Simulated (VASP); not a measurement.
Wanted: the native input for a VASP 6.6.1 run.

| Quantity | Value |
| --- | --- |
| Task | electric field gradients |
| Functional | PBEsol |
| Potentials or basis | VASP PAW PBE potentials, release 64 (N) |
| Cutoff | 520 eV |
| k mesh | 16 × 16 × 16 |
| Occupations | fermi-dirac, width 0.05 eV |
| Spin | no spin polarisation |
| Dipole correction | no |
| Further INCAR settings | ALGO = Normal; EDIFF = 1e-08; NBANDS = 8 |

The structure of N lies in POSCAR:

```
N
1.0
   -1.2185169242      1.2185169242      1.2185169242
    1.2185169242     -1.2185169242      1.2185169242
    1.2185169242      1.2185169242     -1.2185169242
N
1
Direct
    0.0000000000      0.0000000000      0.0000000000
```

One way to write it, as run:

INCAR

```
  PREC = Accurate
  ENCUT = 520
  EDIFF = 1E-8
  ISMEAR = -1
  SIGMA = 0.05
  LREAL = False
  LASPH = True
  NELM = 120
  ALGO = Normal
  ISIF = 2
  LWAVE = False
  LCHARG = False
  GGA = PS
  LEFG = True
  NBANDS = 8
  GGA_COMPAT = False
```

KPOINTS

```
regular mesh
0
Gamma
  16 16 16
```

Potentials or basis: VASP PAW PBE potentials, release 64 (N).

Run with:

```console
$ cat potpaw_PBE.64/N/POTCAR > POTCAR
$ mpirun -np 1 vasp_std > vasp.out
```

Results of the run:

```yaml
Pressure: -10.2 GPa
```

Caveat: without QUAD_EFG the Cq values of the log hold for a quadrupole moment of 1 mb, not for the nuclei; the PAW data sets were made with another functional, which shifts forces and pressure a little.

Run time: 7.3 s on 1 thread of Intel Xeon 8259CL, with other jobs on the host, peak memory 0.11 GiB.
